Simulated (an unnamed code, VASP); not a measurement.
**MgO: VASP beside the unnamed code**

File INCAR:

```
SYSTEM = MgO
ALGO = Normal
EDIFF = 1E-6
ENCUT = 840
GGA = PE
GGA_COMPAT = .False.
ISIF = 2
ISMEAR = -1
LASPH = .True.
LCHARG = .False.
LREAL = .False.
LWAVE = .False.
NBANDS = 15
NELM = 120
PREC = Accurate
SIGMA = 0.1
```

The input KPOINTS:

```
k-points
0
Gamma
  4 4 4
  0 0 0
```

Contents of POSCAR:

```
MgO
1.0
    0.0000000000      2.1205000000      2.1205000000
    2.1205000000      0.0000000000      2.1205000000
    2.1205000000      2.1205000000      0.0000000000
Mg O
1 1
Direct
    0.0000000000      0.0000000000      0.0000000000
    0.5000000000      0.5000000000      0.5000000000
```

Input for the unnamed code:

```yaml
crystal:
  lattice:
    - [0.0, 2.1205, 2.1205]
    - [2.1205, 0.0, 2.1205]
    - [2.1205, 2.1205, 0.0]
  atoms:
    - { symbol: Mg, position: [0.0, 0.0, 0.0] }
    - { symbol: O, position: [0.5, 0.5, 0.5] }
hamiltonian:
  xc: pbe
  pseudopotentials: { kind: paw }
basis:
  ecutwfc: 420
kpoints:
  mp_grid: { grid: [4, 4, 4] }
scf:
  occupations: { method: fermi_dirac, width: 0.1 }
  lower_state_search: "off"
  max_iter: 80
output:
  forces: true
  stress: true
```

Alike in both runs: task single point; functional PBE; k mesh 4 × 4 × 4; occupations fermi-dirac, width 0.1 eV; no spin polarisation.

|  | VASP | unnamed code |
| --- | --- | --- |
| version | VASP 6.6.1 | unnamed code |
| potentials or method | VASP PAW PBE potentials, release 64 (Mg_sv, O) | PAW, plane waves, scalar-relativistic |
| plane-wave cutoff (eV) | 840 | 420 |
| valence electrons in the cell | 16 | 16 |

|  | VASP | unnamed code | unnamed code less VASP |
| --- | --- | --- | --- |
| pressure (GPa) | 1.4 | 1.4 | -0.03 |

The k mesh is coarse, so the values compare programs but aren't converged.

Cost of the runs:

- unnamed code: 0.4 s of wall time on 2 threads of an Intel Xeon Platinum 8259CL (Skylake/Cascade Lake), started by `dft run input.yaml --threads 2 --pin off --max-ram 5120MiB --backend cpu --events-out ev --progress --plain --runs-dir out`.

Each run was timed once on a host shared with other jobs, which can slow it. A run may also have computed things that aren't shown. The unnamed code was a development build. These times show the scale of the cost.
